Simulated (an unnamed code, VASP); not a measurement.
## BaPtPbSe3: VASP beside the unnamed code

```
Ba Pt Pb Se
1.0
     5.45741    0.00000    0.00000
     0.00000    5.45741    0.00000
     0.00000    0.00000    5.84449
Ba Pt Pb Se
1 1 1 3
Direct
  0.00000 0.00000 0.00000
  0.50000 0.50000 0.50000
  0.50000 0.50000 0.00000
  0.00000 0.50000 0.50264
  0.50000 0.00000 0.49736
  0.00000 0.00000 0.50000
```

Alike in both runs: functional PBE; k mesh 2 × 2 × 2; occupations gaussian, width 0.15 eV; no spin polarisation.

The unnamed code relaxed the structure, and its values are those at the end. VASP's run is a single point on that final structure, the one shown.

|  | VASP | unnamed code |
| --- | --- | --- |
| version | VASP 6.6.1 | unnamed code |
| potentials or method | VASP PAW PBE potentials, release 64 (Ba_sv, Pt, Pb_d, Se) | scalar-relativistic, plane waves, PAW |
| plane-wave cutoff (eV) | 500 | 420 |
| valence electrons in the cell | 52 | 90 |

VASP gave:

```
gap on the k mesh at the Fermi level (eV) : none
pressure (GPa)                            : 0.3
rms of the force components (eV/Å)        : 0.017
```

**Question.** Which values does the unnamed code return?

**Answer.** gap on the k mesh at the Fermi level (eV): none; pressure (GPa): 0.0; rms of the force components (eV/Å): 0.017.

A gap of «none» marks a metal or a gap that the smearing closes. With one functional, cell and mesh, what is left measures potentials, basis and numerics. VASP's potentials hold 52 valence electrons a cell and the unnamed code's 90, so a difference there can come from the potentials and not from the codes.

The k mesh is coarse, so the values compare programs but aren't converged. Neither program's run includes spin-orbit coupling.

How long it took:

|  | VASP | unnamed code |
| --- | --- | --- |
| wall time | not given | 44 s |
| run on | 1 core | 1 thread |
| processor | Intel Xeon 8259CL | AMD EPYC 7R43 (Zen 3) |
| launch command | `mpirun -np 1 vasp_std > vasp.out` | `dft run input.yaml --threads 1 --pin off --max-ram 2560MiB --backend cpu --events-out ev --progress --plain --runs-dir out` |

Each run was timed once on a host shared with other jobs, which can slow it. The unnamed code's time covers its whole relaxation, of 8 steps. The unnamed code was a development build. These times show the scale of the cost.
